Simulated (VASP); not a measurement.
# CsLiCr2Te2S3 (Pm) in VASP: further runs

CsLiCr2Te2S3 is run at these levels: RPBE, PBE+D3(BJ); tasks: single point.

Everything below comes from runs of VASP 6.6.1. Logs are shortened: lines on timing, memory, paths and dates and some standing lists are left out, and cuts for length are marked.

### Step 1. The cell of the first run

It takes space group Pm (No. 6, monoclinic). Conventional cell: a = 7.150 Å, b = 4.060 Å, c = 9.349 Å, α = 90.00°, β = 106.34°, γ = 90.00°. Cs (site symmetry m) has 5 S at 3.52 to 4.73 Å and 3 Te at 4.03 to 4.21 Å and 2 Cs at 4.06 Å and 3 Cr at 4.10 to 4.79 Å and 2 Li at 4.98 Å within 5.0 Å. Li (site symmetry m) has 4 S at 2.24 to 2.63 Å and 3 Cr at 2.84 to 2.94 Å and 2 Te at 2.95 Å within 3.0 Å. Within 3.3 Å of Cr (site symmetry m) lie 5 S at 2.50 to 2.68 Å and 1 Te at 2.82 Å and 2 Li at 2.84 Å. Cr (site symmetry m) has 2 S at 2.36 to 2.53 Å and 4 Te at 2.79 to 2.83 Å and 1 Li at 2.94 Å within 3.1 Å. Te (site symmetry m) has 3 Cr at 2.79 to 2.82 Å and 6 S at 3.51 to 4.27 Å and 3 Te at 3.81 to 4.06 Å and 2 Cs at 4.03 to 4.20 Å within 4.3 Å. Te (site symmetry m) has 3 S at 2.48 to 3.29 Å and 2 Cr at 2.83 Å and 2 Li at 2.95 Å within 3.3 Å. S (site symmetry m) has 2 Li at 2.24 Å and 1 Te at 2.48 Å and 1 Cr at 2.56 Å within 3.0 Å. S (site symmetry m) has 3 Cr at 2.36 to 2.50 Å and 1 Li at 2.63 Å and 3 S at 3.21 to 3.36 Å and 4 Te at 3.29 to 3.51 Å within 3.6 Å.

### Step 2. Single point, RPBE, collinear spin, ferromagnetic start

The input, INCAR:

```
SYSTEM = CsLiCr2Te2S3
PREC     = Accurate       ! precision mode
ENCUT    = 520            ! plane-wave cutoff, eV
EDIFF    = 1E-6           ! SCF threshold, eV
ISMEAR   = -1             ! smearing method
SIGMA    = 0.05           ! smearing width, eV
LREAL    = .FALSE.        ! projectors in reciprocal space
LASPH    = .TRUE.         ! aspherical terms in the spheres
NELM     = 150            ! most SCF steps
ALGO     = Normal         ! electronic algorithm
ISIF     = 2              ! what is computed and relaxed
LWAVE    = .FALSE.        ! write WAVECAR
LCHARG   = .FALSE.        ! write CHGCAR
ISPIN    = 2              ! spin polarisation
MAGMOM   = 0 0 3 3 0 0 0 0 0 ! initial moments
LORBIT   = 11             ! projections on sites
LMAXMIX  = 4              ! l up to which the mixer works
GGA      = RP             ! functional
NBANDS   = 47             ! bands
```

The input, KPOINTS:

```
Automatic mesh
0
G
  3 5 3
  0 0 0
```

The input, POSCAR:

```
CsLiCr2Te2S3
1.0
    7.1500373552      0.0000000000      0.0313967035
    0.0000000000      4.0602709352      0.0000000000
   -2.6700099804      0.0000000000      8.9591783966
Cs Li Cr Te S
1 1 2 2 3
Direct
    0.0750011209      0.0000000000      0.3723393604
    0.8705023530      0.5000000000      0.7915990647
    0.1266485089      0.0000000000      0.9468525760
    0.5903133447      0.5000000000      0.9692184839
    0.5049925013      0.0000000000      0.1457111770
    0.5599689218      0.0000000000      0.7523594853
    0.8757568177      0.0000000000      0.6905214169
    0.2526489625      0.5000000000      0.8479980279
    0.9586174692      0.5000000000      0.0513404079
```

Potentials or basis: VASP PAW PBE potentials, release 64 (Cs_sv, Li_sv, Cr_pv, Te, S).

On the command line:

```bash
$ cat potpaw_PBE.64/Cs_sv/POTCAR potpaw_PBE.64/Li_sv/POTCAR potpaw_PBE.64/Cr_pv/POTCAR potpaw_PBE.64/Te/POTCAR potpaw_PBE.64/S/POTCAR > POTCAR
$ mpirun -np 1 vasp_std > vasp.out
```

OUTCAR:

```text
SYSTEM = CsLiCr2Te2S3
   PREC = Accurate
   ENCUT = 520
   EDIFF = 1E-6
   ISMEAR = -1
   LREAL = .FALSE.
   LASPH = .TRUE.
   NELM = 150
   ISIF = 2
   ISPIN = 2
   LORBIT = 11
   GGA = RP

 ion  position               nearest neighbor table
   1  0.075  0.000  0.372-
   2  0.871  0.500  0.792-   7 2.24   7 2.24   9 2.33   8 2.63   3 2.84   3 2.84   6 2.95   6 2.95

   3  0.127  0.000  0.947-   8 2.50   8 2.50   7 2.56   9 2.68   9 2.68   5 2.82   2 2.84   2 2.84

   4  0.590  0.500  0.969-   8 2.36   9 2.53   5 2.79   5 2.79   6 2.83   6 2.83
   5  0.505  0.000  0.146-   4 2.79   4 2.79   3 2.82
   6  0.560  0.000  0.752-   7 2.48   4 2.83   4 2.83   2 2.95   2 2.95
   7  0.876  0.000  0.691-   2 2.24   2 2.24   6 2.48   3 2.56
   8  0.253  0.500  0.848-   4 2.36   3 2.50   3 2.50   2 2.63
   9  0.959  0.500  0.051-   2 2.33   4 2.53   3 2.68   3 2.68

  LATTYP: Found a simple monoclinic cell.
 ALAT       =     7.1501062883
 B/A-ratio  =     0.5678616193
 C/A-ratio  =     1.3074733935
 COS(beta)  =    -0.2813951975

  Lattice vectors:

 A1 = (   7.1500373552,   0.0000000000,   0.0313967035)
 A2 = (   0.0000000000,   4.0602709352,   0.0000000000)
 A3 = (  -2.6700099804,   0.0000000000,   8.9591783966)

Analysis of symmetry for initial positions (statically):
=====================================================================
 Subroutine PRICEL returns:
 Original cell was already a primitive cell.

 Routine SETGRP: Setting up the symmetry group for a
 simple monoclinic supercell.

 Subroutine GETGRP returns: Found  2 space group operations
 (whereof  2 operations were pure point group operations)
 out of a pool of  4 trial point group operations.

The static configuration has the point symmetry C_1h.

Analysis of symmetry for dynamics (positions and initial velocities):
=====================================================================
 Subroutine PRICEL returns:
 Original cell was already a primitive cell.

 Routine SETGRP: Setting up the symmetry group for a
 simple monoclinic supercell.

 Subroutine GETGRP returns: Found  2 space group operations
 (whereof  2 operations were pure point group operations)
 out of a pool of  4 trial point group operations.

The dynamic configuration has the point symmetry C_1h.

Analysis of structural, dynamic, and magnetic symmetry:
[... 154 lines left out ...]

 Free energy of the ion-electron system (eV)
  ---------------------------------------------------
  ext. energy  EPLUGINS =         0.00000000
  ---------------------------------------------------
  free energy    TOTEN  =       -43.59626075 eV

  energy without entropy =      -43.59598372  energy(sigma->0) =      -43.59612224

 E-fermi :   3.6976     XC(G=0):  -8.0523

 val. band max:        3.4348742961   @ k =   0.0000   0.0000   0.0000
 cond. band min:       4.0525879801   @ k =  -0.3333   0.0000   0.3333
 fundamental gap:      0.6177136840
 Fermi energy:         3.6976269426

 spin component 1

 k-point     1 :       0.0000    0.0000    0.0000
  band No.  band energies     occupation
      1     -42.0165      1.00000
      2     -41.0066      1.00000
      3     -40.9968      1.00000
      4     -40.9776      1.00000
      5     -40.7203      1.00000
      6     -40.7119      1.00000
[... 709 lines left out ...]
     44       7.8171      0.00000
     45       8.2293      0.00000
 Fermi energy:         3.6976269426

 spin component 2

 k-point     1 :       0.0000    0.0000    0.0000
  band No.  band energies     occupation
      1     -42.0176      1.00000
      2     -37.9005      1.00000
      3     -37.7697      1.00000
      4     -37.6984      1.00000
      5     -37.6509      1.00000
      6     -37.6334      1.00000
[... 709 lines left out ...]
     44       8.1414      0.00000
     45       8.5303      0.00000
 [bands above 45 left out]

------------------------ aborting loop because EDIFF is reached ----------------------------------------

  FORCE on cell =-STRESS in cart. coord.  units (eV):
  Direction    XX          YY          ZZ          XY          YZ          ZX
  --------------------------------------------------------------------------------------
  -------------------------------------------------------------------------------------
  Total       -0.1470471      0.0290316      0.0018533      0.0000000      0.0000000      0.0216953
  in kB       -0.9046231      0.1786001      0.0114015      0.0000000      0.0000000      0.1334682
  external PRESSURE =      -0.2382071 kB  Pullay stress =       0.0000000 kB

 VOLUME and BASIS-vectors are now :
 -----------------------------------------------------------------------------
  energy-cutoff  :      520.00
  volume of cell :      260.44
      direct lattice vectors                 reciprocal lattice vectors
     7.150037355  0.000000000  0.031396703     0.139676623  0.000000000  0.041626359
     0.000000000  4.060270935  0.000000000     0.000000000  0.246288983  0.000000000
    -2.670009980  0.000000000  8.959178397    -0.000489485  0.000000000  0.111471502

 POSITION                                       TOTAL-FORCE (eV/Angst)
 -----------------------------------------------------------------------------------
     -0.45789      0.00000      3.33821         0.000843      0.000000      0.005976
      4.11055      2.03014      7.11941        -0.000188      0.000000      0.017840
     -1.62256      0.00000      8.48700        -0.003300      0.000000     -0.000320
      1.63294      2.03014      8.70194         0.005626      0.000000      0.003559
      3.22166      0.00000      1.32131        -0.004058      0.000000     -0.000637
      1.99499      0.00000      6.75810         0.033451      0.000000     -0.005102
      4.41799      0.00000      6.21400        -0.032644      0.000000     -0.006163
     -0.45771      2.03014      7.60530         0.002731      0.000000     -0.008634
      6.71707      2.03014      0.49007        -0.002460      0.000000     -0.006519
 -----------------------------------------------------------------------------------
    total drift:                               -0.002730     -0.000000     -0.001664

  FREE ENERGIE OF THE ION-ELECTRON SYSTEM (eV)
  ---------------------------------------------------
  free  energy   TOTEN  =       -43.5962607503 eV

  energy  without entropy=      -43.5959837225  energy(sigma->0) =      -43.59612224

 total charge

# of ion       s       p       d       tot
------------------------------------------
    1        1.836   4.728   0.027   6.590
    2        2.030   0.060   0.000   2.090
    3        0.243   6.190   3.996  10.429
    4        0.261   6.222   4.046  10.529
    5        1.360   2.023   0.021   3.403
    6        1.392   1.914   0.047   3.354
    7        1.351   2.395   0.000   3.745
    8        1.344   2.371   0.000   3.715
    9        1.329   2.387   0.000   3.716
--------------------------------------------------
tot         11.146  28.289   8.138  47.572

 magnetization (x)

# of ion       s       p       d       tot
------------------------------------------
    1        0.000  -0.001   0.000  -0.001
    2       -0.000   0.000   0.000  -0.000
    3        0.047   0.039   3.082   3.169
    4        0.042   0.040   2.944   3.025
    5       -0.006  -0.184   0.007  -0.183
    6       -0.003  -0.072   0.003  -0.072
    7       -0.000  -0.039   0.000  -0.039
    8       -0.006  -0.146   0.000  -0.153
    9       -0.003  -0.081   0.000  -0.084
--------------------------------------------------
tot          0.069  -0.443   6.036   5.662
```

stdout:

```text
POSCAR found type information on POSCAR CsLiCrTeS
 POSCAR found :  5 types and       9 ions
 scaLAPACK will be used
 -----------------------------------------------------------------------------
|                                                                             |
|                                                                             |
|     You enforced a specific xc type in the INCAR file but a different       |
|     I HOPE YOU KNOW WHAT YOU ARE DOING!                                     |
|                                                                             |
 -----------------------------------------------------------------------------

 LDA part: xc-table for (Slater+PW92), standard interpolation
 POSCAR, INCAR and KPOINTS ok, starting setup
 FFT: planning ... GRIDC
 FFT: planning ... GRID_SOFT
 FFT: planning ... GRID
 WAVECAR not read
 entering main loop
```

Wall time 11 min (1 thread of Intel Xeon 8481C, shared host); peak memory 0.61 GiB.

What came out:

```yaml
Free_energy: -43.5963 eV
Largest_force: 0.034 eV/Å
Band_gap_on_the_k_mesh: 0.62 eV (least direct gap 0.79 eV)
Net_moment: 6.00 μB per cell
Site_moments: Cs -0.00; Li -0.00; Cr +3.17, +3.02; Te -0.18, -0.07; S -0.04, -0.15, -0.08 μB
Valence_electrons_inside_the_program's_atomic_spheres: Cs 6.59; Li 2.09; Cr 10.43, 10.53; Te 3.40, 3.35; S 3.75, 3.71, 3.72
```

Forces in eV/Å, atoms in the order of the input:
```
Cs   0.001  0.000  0.006
Li   0.000  0.000  0.018
Cr  -0.003  0.000  0.000
Cr   0.006  0.000  0.004
Te  -0.004  0.000 -0.001
Te   0.033  0.000 -0.005
S   -0.033  0.000 -0.006
S    0.003  0.000 -0.009
S   -0.002  0.000 -0.007
```

Caveat: the cutoff is under 1.25 times the usual one of these potentials, so pressure, stress and relaxed cells hold a basis-set (Pulay) error; the PAW data sets were made with another functional, which shifts forces and pressure a little; spin-orbit coupling is left out, which moves the levels of the heavy elements; the run started ferromagnetic, and an antiferromagnetic order may lie lower in energy. A k mesh can miss the band edges.

### Step 3. Single point, PBE+D3(BJ), collinear spin, ferromagnetic start

This run uses another cell than the first one, of 25.45 Å³/atom.

The input, INCAR:

```
SYSTEM = CsLiCr2Te2S3
ALGO = Normal
EDIFF = 1E-7
ENCUT = 520
GGA = PE
ISIF = 2
ISMEAR = -1
ISPIN = 2
IVDW = 12
LASPH = .True.
LCHARG = .False.
LMAXMIX = 4
LORBIT = 11
LREAL = .False.
LWAVE = .False.
MAGMOM = 0 0 3 3 0 0 0 0 0
NBANDS = 47
NELM = 150
PREC = Accurate
SIGMA = 0.05
```

The input, KPOINTS:

```
k-points
0
Gamma
  3 5 3
  0 0 0
```

The input, POSCAR:

```
CsLiCr2Te2S3
1.0
    6.9843445201      0.0000000000     -0.0199349357
    0.0000000000      3.9102643769      0.0000000000
   -2.6703916298      0.0000000000      8.3928251019
Cs Li Cr Te S
1 1 2 2 3
Direct
    0.0845266796      0.0000000000      0.3835828641
    0.8574762012      0.5000000000      0.7858799413
    0.1260870042      0.0000000000      0.9449904822
    0.5953924939      0.5000000000      0.9751065845
    0.5108263187      0.0000000000      0.1619257999
    0.5527507935      0.0000000000      0.7451346795
    0.8700257678      0.0000000000      0.6766744164
    0.2503072702      0.5000000000      0.8380318665
    0.9670574708      0.5000000000      0.0566133655
```

Potentials or basis: VASP PAW PBE potentials, release 64 (Cs_sv, Li_sv, Cr_pv, Te, S).

On the command line:

```bash
$ cat potpaw_PBE.64/Cs_sv/POTCAR potpaw_PBE.64/Li_sv/POTCAR potpaw_PBE.64/Cr_pv/POTCAR potpaw_PBE.64/Te/POTCAR potpaw_PBE.64/S/POTCAR > POTCAR
$ mpirun -np 1 vasp_std > vasp.out
```

Wall time 11 min (1 thread of Intel Xeon 8481C, shared host); peak memory 0.6 GiB.

The run converged. Its results:

| Item | Value |
| --- | --- |
| Free energy | -48.8981 eV |
| Largest force | 0.020 eV/Å |
| Band gap on the k mesh | 0.54 eV (least direct gap 0.67 eV) |
| Net moment | 6.00 μB per cell |
| Site moments | Cs +0.00; Li -0.00; Cr +3.04, +2.92; Te -0.14, -0.05; S -0.03, -0.11, -0.05 μB |
| Valence electrons inside the program's atomic spheres | Cs 6.58; Li 2.13; Cr 10.53, 10.62; Te 3.42, 3.38; S 3.75, 3.72, 3.73 |
| Dispersion energy per atom | -0.314 eV |

Forces on the atoms (eV/Å):
```
Cs   0.006  0.000  0.007
Li  -0.012  0.000  0.008
Cr   0.000  0.000  0.008
Cr   0.003  0.000  0.004
Te  -0.001  0.000  0.003
Te   0.008  0.000 -0.008
S   -0.013  0.000 -0.016
S    0.006  0.000 -0.008
S    0.003  0.000  0.000
```

Levels at points of the mesh, in eV from the valence-band top:
Spin up:
```
           k point  band 33  band 34  band 35  band 36  band 37  band 38  band 39  band 40
(0.00, 0.00, 0.00)    -1.17    -0.84    -0.39     0.00     0.70     1.46     1.48     1.86
```
Spin down:
```
           k point  band 26  band 27  band 28  band 29  band 30  band 31  band 32  band 33  band 34  band 35
(0.00, 0.00, 0.00)    -1.77    -1.43    -1.39    -1.18    -0.47     0.69     1.04     1.49     1.55     1.66
```

Caveat: the cutoff is under 1.25 times the usual one of these potentials, so pressure, stress and relaxed cells hold a basis-set (Pulay) error; three body term missing; spin-orbit coupling is left out, which moves the levels of the heavy elements; the run started ferromagnetic, and an antiferromagnetic order may lie lower in energy.

### Step 4. Single point, PBE+D3(BJ), collinear spin, ferromagnetic start

This run uses another cell than the first one, of 25.22 Å³/atom.

The input, INCAR:

```
PREC = Accurate
ENCUT = 520
EDIFF = 1E-7
ISMEAR = -1
SIGMA = 0.05
LREAL = False
LASPH = True
NELM = 150
ALGO = Normal
ISIF = 2
LWAVE = False
LCHARG = False
ISPIN = 2
MAGMOM = 0 0 3 3 0 0 0 0 0
LORBIT = 11
LMAXMIX = 4
GGA = PE
IVDW = 12
NBANDS = 47
```

The input, KPOINTS:

```
regular mesh
0
Gamma
  3 5 3
```

The input, POSCAR:

```
CsLiCr2Te2S3
1.0
    6.9812813848      0.0000000000     -0.0241207266
    0.0000000000      3.9026408195      0.0000000000
   -2.6743807985      0.0000000000      8.3412767788
Cs Li Cr Te S
1 1 2 2 3
Direct
    0.0854599663      0.0000000000      0.3845018764
    0.8563351746      0.5000000000      0.7850076128
    0.1261733022      0.0000000000      0.9448487321
    0.5958007772      0.5000000000      0.9758935159
    0.5114703602      0.0000000000      0.1638857802
    0.5523650125      0.0000000000      0.7445086223
    0.8689030303      0.0000000000      0.6750671460
    0.2501606699      0.5000000000      0.8371183488
    0.9677817068      0.5000000000      0.0571083656
```

On the command line:

```bash
$ cat potpaw_PBE.64/Cs_sv/POTCAR potpaw_PBE.64/Li_sv/POTCAR potpaw_PBE.64/Cr_pv/POTCAR potpaw_PBE.64/Te/POTCAR potpaw_PBE.64/S/POTCAR > POTCAR
$ mpirun -np 1 vasp_std > vasp.out
```

It took 17 min on 1 thread of Intel Xeon (Emerald Rapids), shared host; peak memory 0.59 GiB.

Results (log left out):

```yaml
Free_energy: -48.8990 eV
Largest_force: 0.018 eV/Å
Band_gap_on_the_k_mesh: 0.53 eV (least direct gap 0.65 eV)
Net_moment: 6.00 μB per cell
Site_moments: Cs +0.00; Li -0.00; Cr +3.04, +2.92; Te -0.14, -0.05; S -0.03, -0.11, -0.05 μB
Valence_electrons_inside_the_program's_atomic_spheres: Cs 6.58; Li 2.13; Cr 10.53, 10.62; Te 3.42, 3.39; S 3.75, 3.72, 3.73
Dispersion_energy_per_atom: -0.317 eV
```

Forces in eV/Å, atoms in the order of the input:
```
Cs   0.004  0.000  0.006
Li  -0.011  0.000  0.011
Cr   0.000  0.000  0.007
Cr   0.005  0.000  0.003
Te  -0.002  0.000 -0.002
Te   0.007  0.000 -0.005
S   -0.011  0.000 -0.014
S    0.006  0.000 -0.005
S    0.003  0.000 -0.002
```

Levels at points of the mesh, in eV from the valence-band top:
Spin up:
| k point | band 32 | band 33 | band 34 | band 35 | band 36 | band 37 | band 38 | band 39 | band 40 | band 41 |
| --- | --- | --- | --- | --- | --- | --- | --- | --- | --- | --- |
| (0.00, 0.00, 0.00) | -1.31 | -1.18 | -0.85 | -0.39 | 0.00 | 0.69 | 1.45 | 1.47 | 1.87 | 2.06 |
Spin down:
```
           k point  band 26  band 27  band 28  band 29  band 30  band 31  band 32  band 33  band 34  band 35
(0.00, 0.00, 0.00)    -1.78    -1.44    -1.41    -1.19    -0.47     0.67     1.03     1.48     1.54     1.65
```

Caveat: the cutoff is under 1.25 times the usual one of these potentials, so pressure, stress and relaxed cells hold a basis-set (Pulay) error; spin-orbit coupling is left out, which moves the levels of the heavy elements; the run started ferromagnetic, and an antiferromagnetic order may lie lower in energy. A k mesh can miss the band edges.

### Step 5. Overview

| level | cell | gap on the mesh (eV) | moment (μB) | largest force (eV/Å) |
| --- | --- | --- | --- | --- |
| RPBE | a = 7.150, b = 4.060, c = 9.349 Å, angles 90.0, 106.3, 90.0°, 9 atoms, atomic positions A | 0.62 | 6.00 | 0.03 |
| PBE+D3(BJ) | a = 6.984, b = 3.910, c = 8.807 Å, angles 90.0, 107.8, 90.0°, 9 atoms, atomic positions B | 0.54 | 6.00 | 0.02 |
| PBE+D3(BJ) | a = 6.981, b = 3.903, c = 8.760 Å, angles 90.0, 108.0, 90.0°, 9 atoms, atomic positions C | 0.53 | 6.00 | 0.02 |

Alike in all rows: task single point; potentials or basis VASP PAW PBE potentials, release 64 (Cs_sv, Li_sv, Cr_pv, Te, S); spin collinear, ferromagnetic start; k mesh 3 × 5 × 3; cutoff (eV) 520; smearing fermi-dirac 0.05 eV.

Caveats: the cutoff is under 1.25 times the usual one of these potentials, so pressure, stress and relaxed cells hold a basis-set (Pulay) error; spin-orbit coupling is left out, which moves the levels of the heavy elements; the run started ferromagnetic, and an antiferromagnetic order may lie lower in energy; the PAW data sets were made with another functional, which shifts forces and pressure a little (at least some runs); three body term missing (at least some runs).

Total energies depend on the potentials used, so only differences within one code and one set of settings carry meaning.
